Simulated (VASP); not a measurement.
# BPd4: single point with LDA

BPd4:

```xyz
5
Lattice="2.8920 0.0000 0.0000 0.0000 4.3650 0.0000 0.0000 0.0000 5.8563" Properties=species:S:1:pos:R:3 pbc="T T T"
B     1.4460    0.0000    5.0553
Pd    1.4460    2.1825    5.0807
Pd    0.0000    2.1825    1.9277
Pd    0.0000    0.0000    3.6278
Pd    1.4460    0.0000    1.1571
```

* Program: VASP 6.6.1
* Task: single point
* Functional: LDA
* Potentials or basis: VASP PAW LDA potentials, release 64 (B, Pd)
* Cutoff: 500 eV
* k mesh: 8 × 5 × 4
* Occupations: methfessel-paxton, width 0.1 eV
* Spin: no spin polarisation
* Dipole correction: no
* Further INCAR settings: ALGO = Normal; EDIFF = 1e-06; NBANDS = 30

| Property | Result |
| --- | --- |
| Pressure | -12.8 GPa |
| Largest force | 0.223 eV/Å |
| Band gap on the k mesh | zero (an odd number of electrons rules out a gap without spin polarisation) |

Forces on the atoms (eV/Å):
```
B    0.000  0.000  0.051
Pd   0.000  0.000  0.207
Pd   0.000  0.000 -0.080
Pd   0.000  0.000  0.044
Pd   0.000  0.000 -0.223
```

Stress tensor (GPa, compression positive):
```
-12.57   0.00   0.00
  0.00 -13.23   0.00
  0.00   0.00 -12.54
```

Levels at points of the mesh, in eV from the Fermi level:
```
           k point  band 19  band 20  band 21  band 22  band 23  band 24
(0.00, 0.00, 0.00)    -1.18    -0.81    -0.50    -0.30     0.11     0.43
(0.50, 0.00, 0.00)    -0.59    -0.28     0.44     0.45     1.76     2.49
(0.00, 0.00, 0.50)    -1.22    -1.07    -0.79     0.10     1.60     1.89
(0.50, 0.00, 0.50)    -0.54    -0.27     0.03     0.56     1.55     2.37
```

It took 50 s on 1 thread of Intel Xeon 8481C, with other jobs on the host, peak memory 0.21 GiB.

Caveat: the cell stands under tension.
